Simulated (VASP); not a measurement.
# BeTe in VASP: further runs, part 2 of 2

VASP 6.6.1. Earlier steps stand in the parts before.

## 3. Relaxation of cell and atoms, RPBE+D4

Contents of INCAR:

```
PREC = Accurate
ENCUT = 600
EDIFF = 1E-7
ISMEAR = -1
SIGMA = 0.05
LREAL = False
LASPH = True
NELM = 120
ALGO = Normal
ISIF = 3
LWAVE = False
LCHARG = False
GGA = RP
IVDW = 13
IBRION = 2
NSW = 80
EDIFFG = -0.005
GGA_COMPAT = False
NELMIN = 4
```

Contents of KPOINTS:

```
Automatic mesh
0
Gamma
  8 8 8
```

Contents of POSCAR:

```
BeTe
1.0
    0.0000000000      2.7700000000      2.7700000000
    2.7700000000      0.0000000000      2.7700000000
    2.7700000000      2.7700000000      0.0000000000
Te Be
1 1
Direct
    0.7500000000      0.7500000000      0.7500000000
    0.0000000000      0.0000000000      0.0000000000
```

Potentials or basis: VASP PAW PBE potentials, release 64 (Te, Be).

The run is started by

```console
> cat potpaw_PBE.64/Te/POTCAR potpaw_PBE.64/Be/POTCAR > POTCAR
> mpirun -np 1 vasp_std > vasp.out
```

OUTCAR:

```text
PREC = Accurate
   ENCUT = 600
   EDIFF = 1E-7
   ISMEAR = -1
   LREAL = False
   LASPH = True
   NELM = 120
   ISIF = 3
   GGA = RP
   IVDW = 13
   IBRION = 2
   NSW = 80
   EDIFFG = -0.005
   NELMIN = 4

 ion  position               nearest neighbor table
   1  0.750  0.750  0.750-   2 2.40   2 2.40   2 2.40   2 2.40
   2  0.000  0.000  0.000-   1 2.40   1 2.40   1 2.40   1 2.40

  LATTYP: Found a face centered cubic cell.
 ALAT       =     5.5400000000

  Lattice vectors:

 A1 = (   0.0000000000,   2.7700000000,   2.7700000000)
 A2 = (   2.7700000000,   0.0000000000,   2.7700000000)
 A3 = (   2.7700000000,   2.7700000000,   0.0000000000)

Analysis of symmetry for initial positions (statically):
=====================================================================
 Subroutine PRICEL returns:
 Original cell was already a primitive cell.

 Routine SETGRP: Setting up the symmetry group for a
 face centered cubic supercell.

 Subroutine GETGRP returns: Found 24 space group operations
 (whereof 24 operations were pure point group operations)
 out of a pool of 48 trial point group operations.

The static configuration has the point symmetry T_d .

Analysis of symmetry for dynamics (positions and initial velocities):
=====================================================================
 Subroutine PRICEL returns:
[... 148 lines left out ...]

 number of electron       8.0000000 magnetization

 Free energy of the ion-electron system (eV)
  ---------------------------------------------------
  ext. energy  EPLUGINS =         0.00000000
  ---------------------------------------------------
  free energy    TOTEN  =        -6.97043331 eV

  energy without entropy =       -6.97043331  energy(sigma->0) =       -6.97043331

------------------------ aborting loop because EDIFF is reached ----------------------------------------

  DFT-D4 for vdW energy calculation

  Edisp (eV):   -1.29362
[... 71 lines left out ...]
--------------------------------------- Ionic step        3  -------------------------------------------

 number of electron       8.0000000 magnetization

 Free energy of the ion-electron system (eV)
  ---------------------------------------------------
  ext. energy  EPLUGINS =         0.00000000
  ---------------------------------------------------
  free energy    TOTEN  =        -6.98929118 eV

  energy without entropy =       -6.98929118  energy(sigma->0) =       -6.98929118

 E-fermi :   6.5708     XC(G=0):  -9.0991

 val. band max:        5.6057659267   @ k =   0.0000   0.0000   0.0000
 cond. band min:       7.5736086691   @ k =   0.5000   0.5000   0.0000
 fundamental gap:      1.9678427424
 Fermi energy:         6.5708060892

 k-point     1 :       0.0000    0.0000    0.0000
  band No.  band energies     occupation
      1      -6.9210      2.00000
      2       5.6058      2.00000
      3       5.6058      2.00000
      4       5.6058      2.00000
      5       9.2050      0.00000
      6       9.2050      0.00000
      7       9.2050      0.00000
      8       9.7900      0.00000
[... 243 lines left out ...]
 k-point    24 :      -0.3750    0.2500    0.1250
  band No.  band energies     occupation
      1      -5.2206      2.00000
      2       0.2765      2.00000
      3       2.5833      2.00000
      4       3.5980      2.00000
      5       9.8552      0.00000
      6      10.0719      0.00000
      7      12.4196      0.00000
      8      13.5335      0.00000

 [... further k-points ...]

------------------------ aborting loop because EDIFF is reached ----------------------------------------

  DFT-D4 for vdW energy calculation

  Edisp (eV):   -1.27612
[... 25 lines left out ...]
  FREE ENERGIE OF THE ION-ELECTRON SYSTEM (eV)
  ---------------------------------------------------
  free  energy   TOTEN  =        -8.2654126712 eV

  energy  without entropy=       -8.2654126711  energy(sigma->0) =       -8.26541267

 reached required accuracy - stopping structural energy minimisation
```

OSZICAR:

```text
N       E                     dE             d eps       ncg     rms          rms(c)
DAV:   1     0.231773577855E+02    0.23177E+02   -0.36721E+03   464   0.895E+02
DAV:   2    -0.631658658470E+01   -0.29494E+02   -0.28266E+02   640   0.107E+02
DAV:   3    -0.711014814355E+01   -0.79356E+00   -0.79356E+00   552   0.233E+01
[... 24 lines left out ...]
DAV:   3    -0.698929273160E+01    0.37885E-04   -0.17837E-04   552   0.676E-02    0.190E-02
DAV:   4    -0.698929184855E+01    0.88305E-06   -0.40596E-06   512   0.154E-02    0.148E-02
DAV:   5    -0.698929133834E+01    0.51021E-06   -0.24006E-06   592   0.936E-03    0.270E-03
DAV:   6    -0.698929118638E+01    0.15196E-06   -0.13852E-07   496   0.231E-03    0.800E-04
DAV:   7    -0.698929118214E+01    0.42360E-08   -0.17128E-08   232   0.993E-04
   3 F= -.82654127E+01 E0= -.82654127E+01  d E =-.135906E-02
```

Wall time 12 s (1 thread of Intel Xeon 6975P-C (Granite Rapids), shared host); peak memory 0.18 GiB.

What came out:

- Free energy: -8.2654 eV
- Relaxed volume: 21.52 Å³/atom
- Relaxed cell: a = 3.934 Å, b = 3.934 Å, c = 3.934 Å, α = 60.00°, β = 60.00°, γ = 60.00°
- Space group after relaxing (to 0.1 Å): F-43m (No. 216)
- Energy gained by relaxing: 0.7 meV/atom
- Ionic steps: 3
- Pressure after relaxing: 0.0 GPa
- Band gap on the k mesh: 1.97 eV (least direct gap 3.60 eV)
- Dispersion energy per atom: -0.638 eV

Step by step:
```csv
step,energy change (eV),largest force (eV/Å),pressure (GPa),volume (Å³)
1,0.0000,0.0000,0.82,42.51
2,-0.0013,0.0000,-0.20,43.18
3,-0.0014,0.0000,0.00,43.04
```

Final structure:
```
Te Be
1.0
     0.00000    2.78159    2.78159
     2.78159    0.00000    2.78159
     2.78159    2.78159    0.00000
Te Be
1 1
Direct
  0.75000 0.75000 0.75000
  0.00000 0.00000 0.00000
```

Caveat: the PAW data sets were made with another functional, which shifts forces and pressure a little; spin-orbit coupling is left out, which moves the levels of the heavy elements. Expect the measured gap to be larger: semilocal functionals such as RPBE lack the derivative discontinuity.

## 4. Single point, PBE (atoms moved at random)

Contents of INCAR:

```
PREC     = Accurate       # precision mode
ENCUT    = 520            # plane-wave cutoff, eV
EDIFF    = 1E-7           # SCF threshold, eV
ISMEAR   = 0              # smearing method
SIGMA    = 0.02           # smearing width, eV
LREAL    = False          # projectors in reciprocal space
LASPH    = True           # aspherical terms in the spheres
ALGO     = Normal         # electronic algorithm
NELM     = 100            # most SCF steps
ISIF     = 2              # what is computed and relaxed
LWAVE    = False          # write WAVECAR
LCHARG   = False          # write CHGCAR
```

Contents of KPOINTS:

```
k-points
0
Gamma
  7 7 7
```

Contents of POSCAR:

```
BeTe
1.0
    0.0000000000      2.7700000000      2.7700000000
    2.7700000000      0.0000000000      2.7700000000
    2.7700000000      2.7700000000      0.0000000000
Te Be
1 1
Direct
    0.7466390000      0.7518100000      0.7455460000
    0.0051410000      0.0018870000     -0.0073730000
```

Potentials or basis: VASP PAW PBE potentials, release 64 (Te, Be).

The run is started by

```console
> cat potpaw_PBE.64/Te/POTCAR potpaw_PBE.64/Be/POTCAR > POTCAR
> mpirun -np 1 vasp_std > vasp.out
```

OUTCAR:

```text
PREC = Accurate
   ENCUT = 520
   EDIFF = 1E-7
   ISMEAR = 0
   LREAL = False
   LASPH = True
   NELM = 100
   ISIF = 2

 Found    172 irreducible k-points:

 Following reciprocal coordinates:
            Coordinates               Weight
  0.000000  0.000000  0.000000      1.000000
  0.142857  0.000000  0.000000      2.000000
  0.000000  0.142857  0.000000      2.000000
  0.000000  0.000000  0.142857      2.000000
  0.142857  0.142857  0.142857      2.000000
  0.285714  0.000000  0.000000      2.000000
   k-points           NKPTS =    172   k-points in BZ     NKDIM =    172   number of bands    NBANDS=      8
[... 142 lines left out ...]
      7      10.2907      0.00000
      8      13.3153      0.00000

 [... further k-points ...]
[... 5 lines left out ...]
  --------------------------------------------------------------------------------------
  -------------------------------------------------------------------------------------
  Total        1.1935114      1.1920393      1.1893396     -0.1482679      0.0550731     -0.0984714
  in kB       44.9850120     44.9295276     44.8277707     -5.5884125      2.0757771     -3.7115181
  external PRESSURE =      44.9141034 kB  Pullay stress =       0.0000000 kB

 VOLUME and BASIS-vectors are now :
 -----------------------------------------------------------------------------
  energy-cutoff  :      520.00
  volume of cell :       42.51
      direct lattice vectors                 reciprocal lattice vectors
     0.000000000  2.770000000  2.770000000    -0.180505415  0.180505415  0.180505415
     2.770000000  0.000000000  2.770000000     0.180505415 -0.180505415  0.180505415
     2.770000000  2.770000000  0.000000000     0.180505415  0.180505415 -0.180505415

 POSITION                                       TOTAL-FORCE (eV/Angst)
 -----------------------------------------------------------------------------------
      4.14768      4.13335      4.15070        -0.069574      0.124009      0.186543
      2.75480      2.76382      0.01947         0.069574     -0.124009     -0.186543
 -----------------------------------------------------------------------------------
    total drift:                                0.000010     -0.000047     -0.000011

  FREE ENERGIE OF THE ION-ELECTRON SYSTEM (eV)
  ---------------------------------------------------
  free  energy   TOTEN  =        -7.5798457912 eV

  energy  without entropy=       -7.5798457912  energy(sigma->0) =       -7.57984579
```

OSZICAR:

```text
N       E                     dE             d eps       ncg     rms          rms(c)
DAV:   1     0.203584339748E+02    0.20358E+02   -0.34345E+03  2752   0.807E+02
DAV:   2    -0.709596517494E+01   -0.27454E+02   -0.26474E+02  3832   0.102E+02
DAV:   3    -0.775103626215E+01   -0.65507E+00   -0.65507E+00  3536   0.207E+01
DAV:   4    -0.775500098478E+01   -0.39647E-02   -0.39647E-02  4112   0.183E+00
DAV:   5    -0.775501187440E+01   -0.10890E-04   -0.10890E-04  3664   0.781E-02    0.445E+00
DAV:   6    -0.761825926810E+01    0.13675E+00   -0.19985E-01  3120   0.233E+00    0.265E+00
DAV:   7    -0.757913973987E+01    0.39120E-01   -0.14240E-01  3736   0.205E+00    0.561E-01
DAV:   8    -0.757953785944E+01   -0.39812E-03   -0.67216E-03  2840   0.592E-01    0.101E-01
DAV:   9    -0.757980586082E+01   -0.26800E-03   -0.41176E-04  3664   0.159E-01    0.263E-02
DAV:  10    -0.757984082744E+01   -0.34967E-04   -0.64247E-05  3080   0.490E-02    0.210E-02
DAV:  11    -0.757984325555E+01   -0.24281E-05   -0.28797E-06  3800   0.120E-02    0.129E-02
DAV:  12    -0.757984574277E+01   -0.24872E-05   -0.61105E-06  2928   0.188E-02    0.704E-03
DAV:  13    -0.757984579116E+01   -0.48390E-07   -0.53870E-08  3896   0.169E-03
   1 F= -.75798458E+01 E0= -.75798458E+01  d E =-.452501E-11
```

stdout:

```text
POSCAR found type information on POSCAR TeBe
 POSCAR found :  2 types and       2 ions
 scaLAPACK will be used
 LDA part: xc-table for (Slater+PW92), standard interpolation
 POSCAR, INCAR and KPOINTS ok, starting setup
 FFT: planning ... GRIDC
 FFT: planning ... GRID_SOFT
 FFT: planning ... GRID
 WAVECAR not read
 entering main loop
```

Wall time 76 s (1 thread of Intel Xeon Platinum 8488C (Sapphire Rapids), shared host); peak memory 0.22 GiB.

What came out:

- Free energy: -7.5798 eV
- Pressure: 4.5 GPa
- Largest force: 0.235 eV/Å
- Band gap on the k mesh: 1.83 eV (least direct gap 3.43 eV)

Forces in eV/Å, atoms in the order of the input:
```
Te  -0.070  0.124  0.187
Be   0.070 -0.124 -0.187
```

Stress tensor (GPa, compression positive):
```
 4.50 -0.56 -0.37
-0.56  4.49  0.21
-0.37  0.21  4.48
```

Caveat: the cell differs from its parent crystal (atoms moved at random); the cell stands under pressure; spin-orbit coupling is left out, which moves the levels of the heavy elements; an odd mesh through Γ misses points on the zone boundary, where band edges can lie.

## 5. The runs side by side

```csv
task,level,cell,k mesh,cutoff (eV),smearing,dipole correction,gap on the mesh (eV),pressure (GPa),relaxed volume (Å³/atom)
relaxation of cell and atoms,PBEsol+D4,"relaxed, atomic positions A",8 × 8 × 8,600,fermi-dirac 0.05 eV,no,1.77,0.0,21.64
relaxation of cell and atoms,RPBE+D4,"relaxed, atomic positions A",8 × 8 × 8,600,fermi-dirac 0.05 eV,no,1.97,0.0,21.52
single point,PBE,"as given, atomic positions B",7 × 7 × 7,520,gaussian 0.02 eV,-,1.83,4.5,-
```

Alike in all rows: potentials or basis VASP PAW PBE potentials, release 64 (Te, Be); no spin polarisation.

Caveats: spin-orbit coupling is left out, which moves the levels of the heavy elements; the PAW data sets were made with another functional, which shifts forces and pressure a little (at least some runs); the cell stands under pressure (at least some runs); an odd mesh through Γ misses points on the zone boundary, where band edges can lie (at least some runs).

Absolute energies hang on the potentials; compare differences alone.
